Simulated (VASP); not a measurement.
Write the native input for VASP 6.6.1 that does the following.

```
Task                   : single point
Functional             : PBEsol
Potentials or basis    : VASP PAW PBE potentials, release 64 (S, Pt)
Cutoff                 : 400 eV
k mesh                 : 12 × 12 × 1
Occupations            : gaussian, width 0.03 eV
Spin                   : no spin polarisation
Dipole correction      : yes
Further INCAR settings : ALGO = Normal; EDIFF = 1e-06; NBANDS = 18; NELMDL = -8
```

The structure of PtS2 lies in POSCAR:

```
PtS2
1.0
    3.5095887629      0.0000000000      0.0000000000
   -1.7547943814      3.0393930255      0.0000000000
    0.0000000000      0.0000000000     18.4595164114
S Pt
2 1
Direct
    0.3333333333      0.6666666667      0.4333808005
    0.6666666667      0.3333333333      0.5666191995
    0.0000000000      0.0000000000      0.5000000000
```

The input as run:

INCAR

```
SYSTEM = PtS2
  ALGO = Normal
  DIPOL = 0.5 0.5 0.500
  EDIFF = 1E-6
  ENCUT = 400
  GGA = PS
  GGA_COMPAT = .FALSE.
  IDIPOL = 3
  ISIF = 2
  ISMEAR = 0
  LASPH = .TRUE.
  LCHARG = .FALSE.
  LDIPOL = .TRUE.
  LREAL = .FALSE.
  LWAVE = .FALSE.
  NBANDS = 18
  NELM = 120
  NELMDL = -8
  PREC = Accurate
  SIGMA = 0.03
```

KPOINTS

```
k-points
0
G
  12 12 1
  0 0 0
```

Potentials or basis: VASP PAW PBE potentials, release 64 (S, Pt).

Command:

```console
$ cat potpaw_PBE.64/S/POTCAR potpaw_PBE.64/Pt/POTCAR > POTCAR
$ mpirun -np 1 vasp_std > vasp.out
```

Results of the run:

| Property | Result |
| --- | --- |
| Largest force | 0.011 eV/Å |
| Band gap on the k mesh | 1.84 eV (least direct gap 2.00 eV) |

Caveat: the PAW data sets were made with another functional, which shifts forces and pressure a little; spin-orbit coupling is left out, which moves the levels of the heavy elements.

Run time: 50 s on 1 thread of Intel Xeon 8481C, on a shared host, peak memory 0.25 GiB.
